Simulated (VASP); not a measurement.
# Na3B2 (P-3m1) in VASP: a series of runs

Runs on Na3B2. Level: PBE. Tasks: single point, relaxation of cell and atoms.

All numbers are computed with VASP 6.6.1; they aren't measurements. Logs are shortened: lines on timing, memory, paths and dates and some standing lists are left out, and cuts for length are marked.

## 1. The cell of the first run

It takes space group P-3m1 (No. 164, trigonal). Conventional cell: a = 3.851 Å, b = 3.851 Å, c = 8.310 Å, α = 90.00°, β = 90.00°, γ = 120.00°. Within 2.9 Å of Na (site symmetry -3m) lie 6 B at 2.22 Å. Within 3.5 Å of Na (site symmetry 3m) lie 4 B at 2.66 to 3.38 Å and 3 Na at 3.42 Å. B (site symmetry 3m) has 4 Na at 2.22 to 2.66 Å and 3 B at 2.23 Å within 2.9 Å.

## 2. Single point, PBE

INCAR reads:

```
SYSTEM = Na3B2
PREC = Accurate
ENCUT = 520
EDIFF = 1E-7
ISMEAR = 0
SIGMA = 0.1
LREAL = .False.
LASPH = .True.
NELM = 60
ALGO = Fast
ISIF = 2
LWAVE = .False.
LCHARG = .False.
GGA = PE
NBANDS = 22
```

KPOINTS reads:

```
regular mesh
0
Gamma
  12 12 6
  0 0 0
```

POSCAR reads:

```
Na3B2
1.0
    3.8506280852      0.0000000000      0.0000000000
   -1.9253140426      3.3347417423      0.0000000000
    0.0000000000      0.0000000000      8.3099969777
Na B
3 2
Direct
    0.0000000000      0.0000000000      0.0000000000
    0.3333333333      0.6666666667      0.6867438795
    0.6666666667      0.3333333333      0.3132561205
    0.3333333333      0.6666666667      0.0069345340
    0.6666666667      0.3333333333      0.9930654660
```

Potentials or basis: VASP PAW PBE potentials, release 64 (Na_pv, B).

Launch:

```bash
$ cat potpaw_PBE.64/Na_pv/POTCAR potpaw_PBE.64/B/POTCAR > POTCAR
$ mpirun -np 1 vasp_std > vasp.out
```

OUTCAR:

```text
SYSTEM = Na3B2
   PREC = Accurate
   ENCUT = 520
   EDIFF = 1E-7
   ISMEAR = 0
   LREAL = .False.
   LASPH = .True.
   NELM = 60
   ISIF = 2
   GGA = PE

 ion  position               nearest neighbor table
   1  0.000  0.000  0.000-   4 2.22   5 2.22   4 2.22   5 2.22   5 2.22   4 2.22
   2  0.333  0.667  0.687-
   3  0.667  0.333  0.313-
   4  0.333  0.667  0.007-   1 2.22   1 2.22   1 2.22
   5  0.667  0.333  0.993-   1 2.22   1 2.22   1 2.22

  LATTYP: Found a hexagonal cell.
 ALAT       =     3.8506280852
 C/A-ratio  =     2.1580887050

  Lattice vectors:

 A1 = (   3.8506280852,   0.0000000000,   0.0000000000)
 A2 = (  -1.9253140426,   3.3347417423,   0.0000000000)
 A3 = (   0.0000000000,   0.0000000000,   8.3099969777)

Analysis of symmetry for initial positions (statically):
=====================================================================
 Subroutine PRICEL returns:
 Original cell was already a primitive cell.

 Routine SETGRP: Setting up the symmetry group for a
 hexagonal supercell.

 Subroutine GETGRP returns: Found 12 space group operations
 (whereof 12 operations were pure point group operations)
 out of a pool of 24 trial point group operations.

The static configuration has the point symmetry D_3d.

Analysis of symmetry for dynamics (positions and initial velocities):
=====================================================================
 Subroutine PRICEL returns:
 Original cell was already a primitive cell.

 Routine SETGRP: Setting up the symmetry group for a
 hexagonal supercell.

 Subroutine GETGRP returns: Found 12 space group operations
 (whereof 12 operations were pure point group operations)
 out of a pool of 24 trial point group operations.

The dynamic configuration has the point symmetry D_3d.

 Subroutine INISYM returns: Found 12 space group operations
 (whereof 12 operations are pure point group operations),
 and found     1 'primitive' translations

----------------------------------------------------------------------------------------

                                     Primitive cell

  volume of cell :     106.7074

  direct lattice vectors                    reciprocal lattice vectors
     3.850628085  0.000000000  0.000000000     0.259697893  0.149936648  0.000000000
    -1.925314043  3.334741742  0.000000000     0.000000000  0.299873297  0.000000000
     0.000000000  0.000000000  8.309996978     0.000000000  0.000000000  0.120336987

  length of vectors
     3.850628085  3.850628085  8.309996978     0.299873297  0.299873297  0.120336987

  position of ions in fractional coordinates (direct lattice)
     0.000000000  0.000000000  0.000000000
     0.333333333  0.666666667  0.686743879
     0.666666667  0.333333333  0.313256121
     0.333333333  0.666666667  0.006934534
     0.666666667  0.333333333  0.993065466

  ion indices of the primitive-cell ions
   primitive index   ion index
                 1           1
                 2           2
                 3           3
                 4           4
                 5           5

----------------------------------------------------------------------------------------

 KPOINTS: regular mesh

Automatic generation of k-mesh.
 Grid dimensions read from file:
 generate k-points for:   12   12    6

 Generating k-lattice:

  Cartesian coordinates                     Fractional coordinates (reciprocal lattice)
     0.021641491  0.012494721  0.000000000     0.083333333  0.000000000  0.000000000
     0.000000000  0.024989441  0.000000000     0.000000000  0.083333333  0.000000000
     0.000000000  0.000000000  0.020056165     0.000000000  0.000000000  0.166666667

  Length of vectors
     0.024989441  0.024989441  0.020056165

  Shift w.r.t. Gamma in fractional coordinates (k-lattice)
     0.000000000  0.000000000  0.000000000

 Subroutine IBZKPT returns following result:
 ===========================================

 Found    100 irreducible k-points:

 Following reciprocal coordinates:
            Coordinates               Weight
  0.000000  0.000000  0.000000      1.000000
  0.083333  0.000000  0.000000      6.000000
  0.166667  0.000000  0.000000      6.000000
  0.250000  0.000000  0.000000      6.000000
  0.333333  0.000000  0.000000      6.000000
  0.416667  0.000000  0.000000      6.000000
[... 16 lines left out ...]
  0.166667  0.000000  0.166667      6.000000
  0.000000  0.166667  0.166667      6.000000
 [... further k-points ...]
   k-points           NKPTS =    100   k-points in BZ     NKDIM =    100   number of bands    NBANDS=     22
   number of dos      NEDOS =    301   number of ions     NIONS =      5
   total plane-waves  NPLWV =  57600
   dimension x,y,z NGX =    30 NGY =   30 NGZ =   64
   dimension x,y,z NGXF=    60 NGYF=   60 NGZF=  128
   ions per type =               3   2
   NGX,Y,Z   is equivalent  to a cutoff of  12.95, 12.95, 12.80 a.u.
   NGXF,Y,Z  is equivalent  to a cutoff of  25.90, 25.90, 25.61 a.u.
 SYSTEM =  Na3B2
   PREC   = accura    normal or accurate (medium, high low for compatibility)
   ISTART =      0    job   : 0-new  1-cont  2-samecut
   ICHARG =      2    charge: 1-file 2-atom 10-const
   ISPIN  =      1    spin polarized calculation?
   LNONCOLLINEAR =      F non collinear calculations
   LSORBIT =      F    spin-orbit coupling
   LASPH  =      T    aspherical Exc in radial PAW
   ENCUT  =  520.0 eV  38.22 Ry    6.18 a.u.   7.16  7.16 15.45*2*pi/ulx,y,z
   NELM   =     60;   NELMIN=  2; NELMDL= -5     # of ELM steps
   EDIFF  = 0.1E-06   stopping-criterion for ELM
   LREAL  =      F    real-space projection
   EDIFFG = 0.1E-05   stopping-criterion for IOM
   NSW    =      0    number of steps for IOM
   IBRION =     -1    ionic relax: 0-MD 1-quasi-New 2-CG
   NFREE  =      0    steps in history (QN), initial steepest desc. (CG)
   ISIF   =      2    stress and relaxation
   ISYM   =      2    0-nonsym 1-usesym 2-fastsym
   POTIM  = 0.5000    time-step for ionic-motion
   TEBEG  =    0.0;   TEEND  =   0.0 temperature during run
   PSTRESS=    0.0 pullay stress
   NELECT =      27.0000    total number of electrons
   NUPDOWN=      -1.0000    fix difference up-down
   EMIN   =  10.00;   EMAX   =-10.00  energy-range for DOS
   EFERMI =   0.00;   METHOD = LEGACY
   ISMEAR =     0;   SIGMA  =   0.10  broadening in eV -4-tet -1-fermi 0-gaus
   EFERMI_NEDOS =   21; number of points for ismear=-14 and -15
   IALGO  =     68    algorithm
   IMIX   =      4    mixing-type and parameters
     AMIX     =   0.40;   BMIX     =  1.00
     AMIX_MAG =   1.60;   BMIX_MAG =  1.00
  volume/ion in A,a.u.               =      21.34       144.02
  Fermi-wavevector in a.u.,A,eV,Ry     =   1.035455  1.956726 14.587717  1.072167
  Thomas-Fermi vector in A             =   2.169799
   LORBIT       =      0    0 simple, 1 ext, 2 COOP (PROOUT), +10 PAW based schemes
   GGA     = PE    functional components
   LHFCALC =     F    Hartree Fock is set to
   AEXX    =    0.0000 exact exchange contribution
   IVDW    =     0    specifies the selected vdW correction
   LEPSILON=     F    determine dielectric tensor
   LRPA    =     F    only Hartree local field effects (RPA)
 non-spin polarized calculation
 RMM-DIIS sequential band-by-band and
 Gauss-broadening in eV      SIGMA  =   0.10
  energy-cutoff  :      520.00
  volume of cell :      106.71
 maximum number of plane-waves:      2919
 NGX is ok and might be reduce to    30

 number of electron      26.9999993 magnetization

 Free energy of the ion-electron system (eV)
  ---------------------------------------------------
  ext. energy  EPLUGINS =         0.00000000
  ---------------------------------------------------
  free energy    TOTEN  =       -12.69988780 eV

  energy without entropy =      -12.69664294  energy(sigma->0) =      -12.69826537

 E-fermi :   1.2756     XC(G=0):  -7.6588

 val. band max:        1.2328684866   @ k =   0.3333   0.3333   0.3333
 cond. band min:       1.2836857762   @ k =   0.3333   0.3333   0.1667
 fundamental gap:      0.0508172896
 Fermi energy:         1.2756019179

 k-point     1 :       0.0000    0.0000    0.0000
  band No.  band energies     occupation
      1     -23.4742      2.00000
      2     -23.4742      2.00000
      3     -23.4721      2.00000
      4     -23.4721      2.00000
      5     -23.4451      2.00000
      6     -23.4308      2.00000
[... 14 lines left out ...]
     21      11.4182      0.00000
     22      11.5056      0.00000

 k-point     2 :       0.0833    0.0000    0.0000
  band No.  band energies     occupation
      1     -23.4756      2.00000
      2     -23.4746      2.00000
      3     -23.4735      2.00000
      4     -23.4724      2.00000
      5     -23.4447      2.00000
      6     -23.4308      2.00000
[... 14 lines left out ...]
     21       9.9918      0.00000
     22      11.0322      0.00000

 k-point     3 :       0.1667    0.0000    0.0000
  band No.  band energies     occupation
      1     -23.4792      2.00000
      2     -23.4772      2.00000
      3     -23.4756      2.00000
      4     -23.4731      2.00000
      5     -23.4435      2.00000
      6     -23.4308      2.00000
[... 14 lines left out ...]
     21       8.1561      0.00000
     22       9.2560      0.00000

 k-point     4 :       0.2500    0.0000    0.0000
  band No.  band energies     occupation
      1     -23.4842      2.00000
      2     -23.4822      2.00000
      3     -23.4770      2.00000
      4     -23.4741      2.00000
      5     -23.4418      2.00000
      6     -23.4310      2.00000
[... 14 lines left out ...]
     21       7.0618      0.00000
     22       8.3347      0.00000

 k-point     5 :       0.3333    0.0000    0.0000
  band No.  band energies     occupation
      1     -23.4892      2.00000
      2     -23.4872      2.00000
      3     -23.4784      2.00000
      4     -23.4752      2.00000
      5     -23.4399      2.00000
      6     -23.4314      2.00000
[... 14 lines left out ...]
     21       7.7622      0.00000
     22       7.8116      0.00000

 k-point     6 :       0.4167    0.0000    0.0000
  band No.  band energies     occupation
      1     -23.4929      2.00000
      2     -23.4908      2.00000
      3     -23.4794      2.00000
      4     -23.4760      2.00000
      5     -23.4382      2.00000
      6     -23.4320      2.00000
[... 14 lines left out ...]
     21       8.3278      0.00000
     22       8.3957      0.00000

 k-point     7 :       0.5000    0.0000    0.0000
  band No.  band energies     occupation
      1     -23.4942      2.00000
      2     -23.4922      2.00000
      3     -23.4797      2.00000
      4     -23.4763      2.00000
      5     -23.4375      2.00000
      6     -23.4323      2.00000
[... 324 lines left out ...]
      6     -23.4308      2.00000
[... 14 lines left out ...]
     21      10.8980      0.00000
     22      11.3346      0.00000

 k-point    21 :       0.0833    0.0000    0.1667
  band No.  band energies     occupation
      1     -23.4756      2.00000
      2     -23.4746      2.00000
      3     -23.4735      2.00000
      4     -23.4724      2.00000
      5     -23.4447      2.00000
      6     -23.4308      2.00000
[... 14 lines left out ...]
     21       9.6554      0.00000
     22      10.5317      0.00000

 k-point    22 :       0.0000    0.0833    0.1667
  band No.  band energies     occupation
      1     -23.4755      2.00000
      2     -23.4746      2.00000
      3     -23.4735      2.00000
      4     -23.4724      2.00000
      5     -23.4447      2.00000
      6     -23.4308      2.00000
[... 14 lines left out ...]
     21       9.9043      0.00000
     22      10.2947      0.00000

 k-point    23 :       0.1667    0.0000    0.1667
  band No.  band energies     occupation
      1     -23.4792      2.00000
      2     -23.4772      2.00000
      3     -23.4756      2.00000
      4     -23.4731      2.00000
      5     -23.4435      2.00000
      6     -23.4309      2.00000
[... 14 lines left out ...]
     21       8.0128      0.00000
     22       9.7599      0.00000

 k-point    24 :       0.0000    0.1667    0.1667
  band No.  band energies     occupation
      1     -23.4792      2.00000
      2     -23.4772      2.00000
      3     -23.4756      2.00000
      4     -23.4731      2.00000
      5     -23.4435      2.00000
      6     -23.4308      2.00000
[... 14 lines left out ...]
     21       8.2807      0.00000
     22       9.1285      0.00000

 [... further k-points ...]

------------------------ aborting loop because EDIFF is reached ----------------------------------------

  FORCE on cell =-STRESS in cart. coord.  units (eV):
  Direction    XX          YY          ZZ          XY          YZ          ZX
  --------------------------------------------------------------------------------------
  -------------------------------------------------------------------------------------
  Total        0.1056207      0.1056207     -0.0012237      0.0000000      0.0000000      0.0000000
  in kB        1.5858602      1.5858602     -0.0183730      0.0000000      0.0000000      0.0000000
  external PRESSURE =       1.0511158 kB  Pullay stress =       0.0000000 kB

 VOLUME and BASIS-vectors are now :
 -----------------------------------------------------------------------------
  energy-cutoff  :      520.00
  volume of cell :      106.71
      direct lattice vectors                 reciprocal lattice vectors
     3.850628085  0.000000000  0.000000000     0.259697893  0.149936648  0.000000000
    -1.925314043  3.334741742  0.000000000     0.000000000  0.299873297  0.000000000
     0.000000000  0.000000000  8.309996978     0.000000000  0.000000000  0.120336987

 POSITION                                       TOTAL-FORCE (eV/Angst)
 -----------------------------------------------------------------------------------
      0.00000      0.00000      0.00000         0.000000      0.000000     -0.000000
     -0.00000      2.22316      5.70684         0.000000      0.000000     -0.003770
      1.92531      1.11158      2.60316        -0.000000      0.000000      0.003770
     -0.00000      2.22316      0.05763        -0.000000      0.000000      0.004558
      1.92531      1.11158      8.25237         0.000000      0.000000     -0.004558
 -----------------------------------------------------------------------------------
    total drift:                               -0.000000      0.000000      0.000000

  FREE ENERGIE OF THE ION-ELECTRON SYSTEM (eV)
  ---------------------------------------------------
  free  energy   TOTEN  =       -12.6998877980 eV

  energy  without entropy=      -12.6966429360  energy(sigma->0) =      -12.69826537
```

Run time: 8.8 min. Hardware: 1 thread of AMD EPYC 7R13, shared host; peak memory 0.35 GiB.

What came out:

```
Free energy            : -12.6999 eV
Pressure               : 0.1 GPa
Largest force          : 0.005 eV/Å
Band gap on the k mesh : zero (an odd number of electrons rules out a gap without spin polarisation)
```

Forces on the atoms (eV/Å):
```
Na   0.000  0.000  0.000
Na   0.000  0.000 -0.004
Na   0.000  0.000  0.004
B    0.000  0.000  0.005
B    0.000  0.000 -0.005
```

Levels at points of the mesh, in eV from the Fermi level:
```tsv
k point	band 12	band 13	band 14	band 15	band 16	band 17
(0.00, 0.00, 0.00)	-2.20	-0.77	-0.77	1.41	2.29	3.49
(0.50, 0.00, 0.00)	-1.49	-0.92	0.55	0.96	1.29	2.35
(0.00, 0.00, 0.50)	-1.10	-0.77	-0.77	0.40	1.43	4.43
(0.50, 0.00, 0.50)	-1.49	-1.05	0.14	1.77	2.03	2.11
```

## 3. Relaxation of cell and atoms, PBE

This run uses another cell than the first one, of 21.26 Å³/atom.

INCAR reads:

```
SYSTEM = Na3B2
PREC = Accurate
ENCUT = 600
EDIFF = 1E-6
ISMEAR = 0
SIGMA = 0.1
LREAL = .FALSE.
LASPH = .TRUE.
NELM = 80
ALGO = Fast
ISIF = 3
LWAVE = .FALSE.
LCHARG = .FALSE.
GGA = PE
IBRION = 2
NSW = 100
EDIFFG = -0.01
```

KPOINTS reads:

```
regular mesh
0
G
  12 12 6
  0 0 0
```

POSCAR reads:

```
Na3B2
1.0
    3.8496262540      0.0000000000      0.0000000000
   -1.9248131270      3.3338741311      0.0000000000
    0.0000000000      0.0000000000      8.2811092784
Na B
3 2
Direct
    0.0000000000      0.0000000000      0.0000000000
    0.3333333333      0.6666666667      0.6869763021
    0.6666666667      0.3333333333      0.3130236979
    0.3333333333      0.6666666667      0.0073166288
    0.6666666667      0.3333333333      0.9926833712
```

Potentials or basis: VASP PAW PBE potentials, release 64 (Na_pv, B).

Launch:

```bash
$ cat potpaw_PBE.64/Na_pv/POTCAR potpaw_PBE.64/B/POTCAR > POTCAR
$ mpirun -np 1 vasp_std > vasp.out
```

Run time: 18 min. Hardware: 1 thread of AMD EPYC 7R13, shared host; peak memory 0.39 GiB.

Results (log left out):

- Free energy: -12.7007 eV
- Relaxed volume: 21.37 Å³/atom
- Relaxed cell: a = 3.857 Å, b = 3.857 Å, c = 8.295 Å, α = 90.00°, β = 90.00°, γ = 120.00°
- Space group after relaxing (to 0.1 Å): P-3m1 (No. 164)
- Energy gained by relaxing: 0.1 meV/atom
- Ionic steps: 6
- Pressure after relaxing: 0.0 GPa
- Largest force after relaxing: 0.007 eV/Å
- Band gap on the k mesh: zero (an odd number of electrons rules out a gap without spin polarisation)

Forces on the atoms (eV/Å):
```
Na   0.000  0.000  0.000
Na   0.000  0.000 -0.006
Na   0.000  0.000  0.006
B    0.000  0.000 -0.007
B    0.000  0.000  0.007
```

Stress tensor (GPa, compression positive):
```
-0.04  0.00  0.00
 0.00 -0.04  0.00
 0.00  0.00  0.06
```

Step by step:
```csv
step,energy change (eV),largest force (eV/Å),pressure (GPa),volume (Å³)
1,0.0000,0.0162,0.18,106.28
2,-0.0003,0.0060,0.11,106.64
3,-0.0003,0.0086,-0.11,107.18
4,-0.0004,0.0125,-0.05,106.90
5,-0.0004,0.0141,0.03,106.83
6,-0.0004,0.0067,-0.01,106.87
```

Final structure:
```
Na B
1.0
     3.85704    0.00000    0.00000
    -1.92852    3.34029    0.00000
     0.00000    0.00000    8.29469
Na B
3 2
Direct
  0.00000 0.00000 0.00000
  0.33333 0.66667 0.68682
  0.66667 0.33333 0.31318
  0.33333 0.66667 0.00729
  0.66667 0.33333 0.99271
```

Levels at points of the mesh, in eV from the Fermi level:
```tsv
k point	band 12	band 13	band 14	band 15	band 16	band 17
(0.00, 0.00, 0.00)	-2.19	-0.78	-0.78	1.36	2.31	3.50
(0.50, 0.00, 0.00)	-1.49	-0.93	0.54	0.96	1.29	2.32
(0.00, 0.00, 0.50)	-1.09	-0.78	-0.78	0.42	1.38	4.39
(0.50, 0.00, 0.50)	-1.49	-1.05	0.14	1.77	2.03	2.08
```

The gap in the log of VASP goes by the Fermi energy; the results here count the filled bands.